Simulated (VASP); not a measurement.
# HgTe (C2/c) in VASP: a series of runs

Runs on HgTe. Level: PBE. Tasks: single point.

Program: VASP 6.6.1. These are calculated values, not measurements. Logs are shortened: lines on timing, memory, paths and dates and some standing lists are left out, and cuts for length are marked.

### 1 The cell of the first run

The structure is monoclinic, space group C2/c (No. 15). Conventional cell: a = 5.936 Å, b = 6.957 Å, c = 5.881 Å, α = 90.00°, β = 93.44°, γ = 90.00°. Within 3.9 Å of Hg (site symmetry 2) lie 5 Te at 3.00 to 3.05 Å and 2 Hg at 3.76 Å. Te (site symmetry 2) has 5 Hg at 3.00 to 3.05 Å within 3.9 Å.

### 2 Single point, PBE (strain -0.0600 x Voigt [0, 0, 0, 0, 1, 0])

INCAR

```
SYSTEM = HgTe
PREC = Accurate
ENCUT = 520
EDIFF = 1E-6
ISMEAR = 0
SIGMA = 0.15
LREAL = .False.
LASPH = .True.
NELM = 80
ALGO = Normal
ISIF = 2
LWAVE = .False.
LCHARG = .False.
GGA = PE
NBANDS = 26
```

KPOINTS

```
Automatic mesh
0
Gamma
  10 10 8
  0 0 0
```

POSCAR

```
HgTe
1.0
    2.9664296394     -3.4783879297     -0.0889928892
    2.9664296394      3.4783879297     -0.0889928892
   -0.1763453052      0.0000000000      5.8781768394
Hg Te
2 2
Direct
    0.3319444959      0.6680555041      0.7500000000
    0.6680555041      0.3319444959      0.2500000000
    0.7707545029      0.2292454971      0.7500000000
    0.2292454971      0.7707545029      0.2500000000
```

Potentials or basis: VASP PAW PBE potentials, release 64 (Hg, Te).

On the command line:

```
> cat potpaw_PBE.64/Hg/POTCAR potpaw_PBE.64/Te/POTCAR > POTCAR
> mpirun -np 1 vasp_std > vasp.out
```

OUTCAR:

```text
SYSTEM = HgTe
   PREC = Accurate
   ENCUT = 520
   EDIFF = 1E-6
   ISMEAR = 0
   LREAL = .False.
   LASPH = .True.
   NELM = 80
   ISIF = 2
   GGA = PE

 ion  position               nearest neighbor table
   1  0.332  0.668  0.750-   3 3.00   3 3.00   4 3.03   4 3.03   3 3.05   2 3.76   2 3.76
   2  0.668  0.332  0.250-   4 3.00   4 3.00   3 3.03   3 3.03   4 3.05   1 3.76   1 3.76
   3  0.771  0.229  0.750-   1 3.00   1 3.00   2 3.03   2 3.03   1 3.05
   4  0.229  0.771  0.250-   2 3.00   2 3.00   1 3.03   1 3.03   2 3.05

  LATTYP: Found a base centered monoclinic cell.
 ALAT       =     5.9355284650
 B/A-ratio  =     1.1720566922
 C/A-ratio  =     0.9907831221
 COS(beta)  =    -0.0599460486

  Lattice vectors:

 A1 = (   2.9664296394,  -3.4783879297,  -0.0889928892)
 A2 = (   2.9664296394,   3.4783879297,  -0.0889928892)
 A3 = (  -0.1763453052,   0.0000000000,   5.8781768394)

Analysis of symmetry for initial positions (statically):
=====================================================================
 Subroutine PRICEL returns:
 Original cell was already a primitive cell.

 Routine SETGRP: Setting up the symmetry group for a
 base centered monoclinic supercell.

 Subroutine GETGRP returns: Found  4 space group operations
 (whereof  2 operations were pure point group operations)
 out of a pool of  4 trial point group operations.

The static configuration has the point symmetry S_2 .
 The point group associated with its full space group is C_2h.

Analysis of symmetry for dynamics (positions and initial velocities):
=====================================================================
 Subroutine PRICEL returns:
 Original cell was already a primitive cell.

 Routine SETGRP: Setting up the symmetry group for a
 base centered monoclinic supercell.

 Subroutine GETGRP returns: Found  4 space group operations
 (whereof  2 operations were pure point group operations)
 out of a pool of  4 trial point group operations.

The dynamic configuration has the point symmetry S_2 .
 The point group associated with its full space group is C_2h.

 Subroutine INISYM returns: Found  4 space group operations
 (whereof  2 operations are pure point group operations),
 and found     1 'primitive' translations

----------------------------------------------------------------------------------------

                                     Primitive cell

  volume of cell :     121.1975

  direct lattice vectors                    reciprocal lattice vectors
     2.966429639 -3.478387930 -0.088992889     0.168704627 -0.143744749  0.005061139
     2.966429639  3.478387930 -0.088992889     0.168704627  0.143744749  0.005061139
    -0.176345305  0.000000000  5.878176839     0.005108221  0.000000000  0.170274022

  length of vectors
     4.572396213  4.572396213  5.880821424     0.221696683  0.221696683  0.170350628

  position of ions in fractional coordinates (direct lattice)
     0.331944496  0.668055504  0.750000000
     0.668055504  0.331944496  0.250000000
     0.770754503  0.229245497  0.750000000
     0.229245497  0.770754503  0.250000000

  ion indices of the primitive-cell ions
   primitive index   ion index
                 1           1
                 2           2
                 3           3
                 4           4

----------------------------------------------------------------------------------------

 KPOINTS: Automatic mesh

Automatic generation of k-mesh.
 Grid dimensions read from file:
 generate k-points for:   10   10    8

 Generating k-lattice:

  Cartesian coordinates                     Fractional coordinates (reciprocal lattice)
     0.016870463 -0.014374475  0.000506114     0.100000000  0.000000000  0.000000000
     0.016870463  0.014374475  0.000506114     0.000000000  0.100000000  0.000000000
     0.000638528  0.000000000  0.021284253     0.000000000  0.000000000  0.125000000

  Length of vectors
     0.022169668  0.022169668  0.021293828

  Shift w.r.t. Gamma in fractional coordinates (k-lattice)
     0.000000000  0.000000000  0.000000000

 Subroutine IBZKPT returns following result:
 ===========================================

 Found    227 irreducible k-points:

 Following reciprocal coordinates:
            Coordinates               Weight
  0.000000  0.000000  0.000000      1.000000
  0.100000 -0.000000 -0.000000      4.000000
  0.200000 -0.000000 -0.000000      4.000000
  0.300000 -0.000000  0.000000      4.000000
  0.400000  0.000000  0.000000      4.000000
  0.500000  0.000000  0.000000      2.000000
[... 16 lines left out ...]
  0.300000  0.300000  0.000000      2.000000
  0.400000  0.300000 -0.000000      4.000000
 [... further k-points ...]
   k-points           NKPTS =    227   k-points in BZ     NKDIM =    227   number of bands    NBANDS=     26
   number of dos      NEDOS =    301   number of ions     NIONS =      4
   total plane-waves  NPLWV =  62208
   dimension x,y,z NGX =    36 NGY =   36 NGZ =   48
   dimension x,y,z NGXF=    72 NGYF=   72 NGZF=   96
   ions per type =               2   2
   NGX,Y,Z   is equivalent  to a cutoff of  13.09, 13.09, 13.57 a.u.
   NGXF,Y,Z  is equivalent  to a cutoff of  26.18, 26.18, 27.14 a.u.
 SYSTEM =  HgTe
   PREC   = accura    normal or accurate (medium, high low for compatibility)
   ISTART =      0    job   : 0-new  1-cont  2-samecut
   ICHARG =      2    charge: 1-file 2-atom 10-const
   ISPIN  =      1    spin polarized calculation?
   LNONCOLLINEAR =      F non collinear calculations
   LSORBIT =      F    spin-orbit coupling
   LASPH  =      T    aspherical Exc in radial PAW
   ENCUT  =  520.0 eV  38.22 Ry    6.18 a.u.   8.50  8.50 10.93*2*pi/ulx,y,z
   NELM   =     80;   NELMIN=  2; NELMDL= -5     # of ELM steps
   EDIFF  = 0.1E-05   stopping-criterion for ELM
   LREAL  =      F    real-space projection
   EDIFFG = 0.1E-04   stopping-criterion for IOM
   NSW    =      0    number of steps for IOM
   IBRION =     -1    ionic relax: 0-MD 1-quasi-New 2-CG
   NFREE  =      0    steps in history (QN), initial steepest desc. (CG)
   ISIF   =      2    stress and relaxation
   ISYM   =      2    0-nonsym 1-usesym 2-fastsym
   POTIM  = 0.5000    time-step for ionic-motion
   TEBEG  =    0.0;   TEEND  =   0.0 temperature during run
   PSTRESS=    0.0 pullay stress
   NELECT =      36.0000    total number of electrons
   NUPDOWN=      -1.0000    fix difference up-down
   EMIN   =  10.00;   EMAX   =-10.00  energy-range for DOS
   EFERMI =   0.00;   METHOD = LEGACY
   ISMEAR =     0;   SIGMA  =   0.15  broadening in eV -4-tet -1-fermi 0-gaus
   EFERMI_NEDOS =   21; number of points for ismear=-14 and -15
   IALGO  =     38    algorithm
   IMIX   =      4    mixing-type and parameters
     AMIX     =   0.40;   BMIX     =  1.00
     AMIX_MAG =   1.60;   BMIX_MAG =  1.00
  volume/ion in A,a.u.               =      30.30       204.47
  Fermi-wavevector in a.u.,A,eV,Ry     =   1.092306  2.064160 16.233561  1.193133
  Thomas-Fermi vector in A             =   2.228569
   LORBIT       =      0    0 simple, 1 ext, 2 COOP (PROOUT), +10 PAW based schemes
   GGA     = PE    functional components
   LHFCALC =     F    Hartree Fock is set to
   AEXX    =    0.0000 exact exchange contribution
   IVDW    =     0    specifies the selected vdW correction
   LEPSILON=     F    determine dielectric tensor
   LRPA    =     F    only Hartree local field effects (RPA)
 non-spin polarized calculation
 Gauss-broadening in eV      SIGMA  =   0.15
  energy-cutoff  :      520.00
  volume of cell :      121.20
 maximum number of plane-waves:      3284
 NGX is ok and might be reduce to    36
   NGX = 17   NGY = 17   NGZ = 21

 number of electron      36.0000001 magnetization

 Free energy of the ion-electron system (eV)
  ---------------------------------------------------
  ext. energy  EPLUGINS =         0.00000000
  ---------------------------------------------------
  free energy    TOTEN  =        -6.63018307 eV

  energy without entropy =       -6.61278734  energy(sigma->0) =       -6.62148520

 E-fermi :   3.7410     XC(G=0):  -9.5249

 val. band max:        3.7375984596   @ k =   0.2000   0.2000   0.2500
 cond. band min:       3.7428222081   @ k =   0.1000   0.1000   0.2500
 fundamental gap:      0.0052237485
 Fermi energy:         3.7409929011

 k-point     1 :       0.0000    0.0000    0.0000
  band No.  band energies     occupation
      1      -8.0222      2.00000
      2      -6.9725      2.00000
      3      -3.0101      2.00000
      4      -2.8954      2.00000
      5      -2.8875      2.00000
      6      -2.8666      2.00000
[... 18 lines left out ...]
     25      10.7655      0.00000
     26      11.3314      0.00000

 k-point     2 :       0.1000   -0.0000   -0.0000
  band No.  band energies     occupation
      1      -7.9756      2.00000
      2      -6.9627      2.00000
      3      -3.0356      2.00000
      4      -2.9432      2.00000
      5      -2.8859      2.00000
      6      -2.8526      2.00000
[... 18 lines left out ...]
     25      10.7467      0.00000
     26      11.4378      0.00000

 k-point     3 :       0.2000   -0.0000   -0.0000
  band No.  band energies     occupation
      1      -7.8415      2.00000
      2      -6.9447      2.00000
      3      -3.0950      2.00000
      4      -3.0063      2.00000
      5      -2.9007      2.00000
      6      -2.8557      2.00000
[... 18 lines left out ...]
     25      10.8600      0.00000
     26      11.0450      0.00000

 k-point     4 :       0.3000   -0.0000    0.0000
  band No.  band energies     occupation
      1      -7.6387      2.00000
      2      -6.9509      2.00000
      3      -3.1609      2.00000
      4      -3.0697      2.00000
      5      -2.9284      2.00000
      6      -2.8777      2.00000
[... 18 lines left out ...]
     25      10.5447      0.00000
     26      11.0019      0.00000
[... 496 lines left out ...]
      1      -7.7959      2.00000
      2      -6.9556      2.00000
      3      -3.0414      2.00000
      4      -2.9036      2.00000
      5      -2.8852      2.00000
      6      -2.8734      2.00000
[... 18 lines left out ...]
     25       9.9035      0.00000
     26      11.2257      0.00000

 k-point    23 :       0.3000    0.3000    0.0000
  band No.  band energies     occupation
      1      -7.2460      2.00000
      2      -7.0735      2.00000
      3      -3.1338      2.00000
      4      -3.1052      2.00000
      5      -2.9936      2.00000
      6      -2.8294      2.00000
[... 18 lines left out ...]
     25      10.3388      0.00000
     26      10.7004      0.00000

 k-point    24 :       0.4000    0.3000   -0.0000
  band No.  band energies     occupation
      1      -7.1872      2.00000
      2      -7.1173      2.00000
      3      -3.0353      2.00000
      4      -2.9951      2.00000
      5      -2.9673      2.00000
      6      -2.8595      2.00000
[... 18 lines left out ...]
     25      10.8145      0.00000
     26      11.4203      0.00000

 [... further k-points ...]

------------------------ aborting loop because EDIFF is reached ----------------------------------------

  FORCE on cell =-STRESS in cart. coord.  units (eV):
  Direction    XX          YY          ZZ          XY          YZ          ZX
  --------------------------------------------------------------------------------------
  -------------------------------------------------------------------------------------
  Total        0.1406928     -0.0005435      0.1250207      0.0000000      0.0000000      0.6348358
  in kB        1.8598967     -0.0071843      1.6527179      0.0000000      0.0000000      8.3922482
  external PRESSURE =       1.1684767 kB  Pullay stress =       0.0000000 kB

 VOLUME and BASIS-vectors are now :
 -----------------------------------------------------------------------------
  energy-cutoff  :      520.00
  volume of cell :      121.20
      direct lattice vectors                 reciprocal lattice vectors
     2.966429639 -3.478387930 -0.088992889     0.168704627 -0.143744749  0.005061139
     2.966429639  3.478387930 -0.088992889     0.168704627  0.143744749  0.005061139
    -0.176345305  0.000000000  5.878176839     0.005108221  0.000000000  0.170274022

 POSITION                                       TOTAL-FORCE (eV/Angst)
 -----------------------------------------------------------------------------------
      2.83417      1.16912      4.31964         0.000000     -0.002883      0.000000
      2.92234     -1.16912      1.38055        -0.000000      0.002883     -0.000000
      2.83417     -1.88358      4.31964         0.000000     -0.005672     -0.000000
      2.92234      1.88358      1.38055        -0.000000      0.005672      0.000000
 -----------------------------------------------------------------------------------
    total drift:                                0.000000      0.000000      0.000000

  FREE ENERGIE OF THE ION-ELECTRON SYSTEM (eV)
  ---------------------------------------------------
  free  energy   TOTEN  =        -6.6301830690 eV

  energy  without entropy=       -6.6127873364  energy(sigma->0) =       -6.62148520
```

Wall time 7.7 min (1 thread of Intel Xeon Platinum 8259CL at 2.50GHz (Skylake/Cascade Lake), shared host); peak memory 0.7 GiB.

Results:

* Free energy: -6.6302 eV
* Pressure: 0.1 GPa
* Largest force: 0.006 eV/Å
* Band gap on the k mesh: zero (band 18 reaches 4.39 eV, above the bottom of band 19 at 2.39 eV)

Forces on the atoms (eV/Å):
```
Hg   0.000 -0.003  0.000
Hg   0.000  0.003  0.000
Te   0.000 -0.006  0.000
Te   0.000  0.006  0.000
```

Caveat: the cell differs from its parent crystal (strain -0.0600 x Voigt [0, 0, 0, 0, 1, 0]); spin-orbit coupling is left out, which moves the levels of the heavy elements.

### 3 Single point, PBE (strain +0.0450 x Voigt [0, 0, 0, 0, 1, 0])

INCAR

```
SYSTEM = HgTe
ALGO = Normal ; EDIFF = 1E-7
ENCUT = 520 ; GGA = PE
ISIF = 2 ; ISMEAR = 0
LASPH = .TRUE. ; LCHARG = .FALSE.
LREAL = .FALSE. ; LWAVE = .FALSE.
NBANDS = 26 ; NELM = 100
PREC = Accurate ; SIGMA = 0.15
```

KPOINTS

```
k-points
0
G
  10 10 8
  0 0 0
```

POSCAR

```
HgTe
1.0
    2.9664296394     -3.4783879297      0.0667446669
    2.9664296394      3.4783879297      0.0667446669
    0.1322589789      0.0000000000      5.8781768394
Hg Te
2 2
Direct
    0.3319444959      0.6680555041      0.7500000000
    0.6680555041      0.3319444959      0.2500000000
    0.7707545029      0.2292454971      0.7500000000
    0.2292454971      0.7707545029      0.2500000000
```

Potentials or basis: VASP PAW PBE potentials, release 64 (Hg, Te).

On the command line:

```
> cat potpaw_PBE.64/Hg/POTCAR potpaw_PBE.64/Te/POTCAR > POTCAR
> mpirun -np 1 vasp_std > vasp.out
```

Wall time 9.6 min (1 thread of Intel Xeon Platinum 8259CL at 2.50GHz (Skylake/Cascade Lake), shared host); peak memory 0.7 GiB.

It converged, with:

```
Free energy            : -6.6386 eV
Pressure               : 0.1 GPa
Largest force          : 0.007 eV/Å
Band gap on the k mesh : zero (band 18 reaches 4.35 eV, above the bottom of band 19 at 2.30 eV)
```

Forces in eV/Å, atoms in the order of the input:
```
Hg   0.000 -0.002  0.000
Hg   0.000  0.002  0.000
Te   0.000 -0.007  0.000
Te   0.000  0.007  0.000
```

Stress tensor (GPa, compression positive):
```
 0.17  0.00 -0.63
 0.00  0.04  0.00
-0.63  0.00  0.15
```

Levels at points of the mesh, in eV from the Fermi level:
| k point | band 14 | band 15 | band 16 | band 17 | band 18 | band 19 | band 20 | band 21 | band 22 | band 23 |
| --- | --- | --- | --- | --- | --- | --- | --- | --- | --- | --- |
| (0.00, 0.00, 0.00) | -2.61 | -2.50 | -2.25 | -0.95 | -0.43 | -0.40 | -0.10 | 4.21 | 5.46 | 6.47 |
| (0.50, 0.00, 0.00) | -3.93 | -2.43 | -1.88 | -0.65 | -0.62 | 1.54 | 2.61 | 3.32 | 4.48 | 5.21 |
| (0.50, 0.50, 0.00) | -3.91 | -2.24 | -2.15 | -1.93 | -1.78 | -1.44 | -1.15 | 3.72 | 5.41 | 7.45 |
| (0.00, 0.00, 0.50) | -3.49 | -1.74 | -1.74 | -0.98 | -0.98 | 1.47 | 1.47 | 4.91 | 4.91 | 5.19 |
| (0.50, 0.00, 0.50) | -5.19 | -0.80 | -0.75 | 0.37 | 0.53 | 2.03 | 2.17 | 3.76 | 3.90 | 4.48 |
| (0.50, 0.50, 0.50) | -4.38 | -2.85 | -2.85 | -2.77 | -2.77 | 2.15 | 2.15 | 5.34 | 5.34 | 6.65 |

Caveat: the cell differs from its parent crystal (strain +0.0450 x Voigt [0, 0, 0, 0, 1, 0]); spin-orbit coupling is left out, which moves the levels of the heavy elements.

(Continued in part 2 of 2.)
